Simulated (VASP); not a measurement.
A run of VASP 6.6.1 is set up as follows.

INCAR

```
SYSTEM = Ga16N16O
ALGO     = Normal         ! electronic algorithm
EDIFF    = 1E-6           ! SCF threshold, eV
ENCUT    = 520            ! plane-wave cutoff, eV
GGA      = PE             ! functional
ISIF     = 2              ! what is computed and relaxed
ISMEAR   = -1             ! smearing method
LASPH    = .TRUE.         ! aspherical terms in the spheres
LCHARG   = .FALSE.        ! write CHGCAR
LREAL    = Auto         
LWAVE    = .FALSE.        ! write WAVECAR
NBANDS   = 169            ! bands
NELM     = 60             ! most SCF steps
PREC     = Accurate       ! precision mode
SIGMA    = 0.01           ! smearing width, eV
```

File KPOINTS:

```
Automatic mesh
0
Gamma
  2 2 2
  0.5 0.5 0.5
```

The input POSCAR:

```
Ga16N16O
1.0
    6.4372426900      0.0000000000      0.0000000000
   -3.2186213500      5.5748157000      0.0000000000
    0.0000000000      0.0000000000     10.4870679900
Ga N O
16 16 1
Direct
    0.3355286600      0.1828111700      0.2581661800
    0.1562662000      0.3393211000      0.4999754700
    0.3334211800      0.1757789700      0.7384370400
    0.1650813300      0.3321090600      0.9989740600
    0.3355609400      0.6658490700      0.2542502100
    0.1586637400      0.8393355600      0.4975333900
    0.3319763400      0.6652024800      0.7445183000
    0.1631182000      0.8357328300      0.9536964400
    0.8311921700      0.1684149700      0.2472002300
    0.6615853500      0.3347073900      0.5007045000
    0.8300232000      0.1672441500      0.7515513000
    0.6583869500      0.3331126000      0.9962627600
    0.8127834100      0.6570910400      0.2597682700
    0.6583966800      0.8402785400      0.5005480200
    0.8223894600      0.6629221800      0.7409597900
    0.6666747100      0.8331787100      0.9985296000
    0.3292954400      0.1784934200      0.4462118100
    0.1656568500      0.3420082200      0.1891482500
    0.3370231000      0.1825932800      0.9220772900
    0.1578086200      0.3348633500      0.6858931500
    0.3267748800      0.6706477100      0.4417790400
    0.1554187200      0.8273404000      0.2378647100
    0.3338930400      0.6651715100      0.9339585900
    0.1623621600      0.8345073500      0.6876095600
    0.8263851700      0.1699796200      0.4356353400
    0.6601367600      0.3332219200      0.1878131300
    0.8302173000      0.1677291500      0.9398086300
    0.6662265600      0.3313722300      0.6853867100
    0.8190542300      0.6670104400      0.4462692100
    0.6625994800      0.8331595400      0.1883717400
    0.8186968100      0.6596691100      0.9267229800
    0.6633761500      0.8384086500      0.6868334900
    0.1521756800     -0.0661203500      0.1143300900
```

Potentials or basis: VASP PAW PBE potentials, release 64 (Ga_d, N, O).

Launch:

```bash
$ cat potpaw_PBE.64/Ga_d/POTCAR potpaw_PBE.64/N/POTCAR potpaw_PBE.64/O/POTCAR > POTCAR
$ mpirun -np 1 vasp_std > vasp.out
```

(1) Estimate the largest force.

(2) What does it give for the band gap on the k mesh?

(3) Predict the pressure.

Results:

(1) 0.376 eV/Å.

(2) 2.74 eV.

(3) 5.2 GPa.

Caveat: the k points lie up to 0.56 Å⁻¹ apart.

The PBE single point behind this (33 atoms in its input) took 40 min on one MPI rank of Intel Xeon Platinum 8259CL (Skylake/Cascade Lake). The host was shared with other jobs.
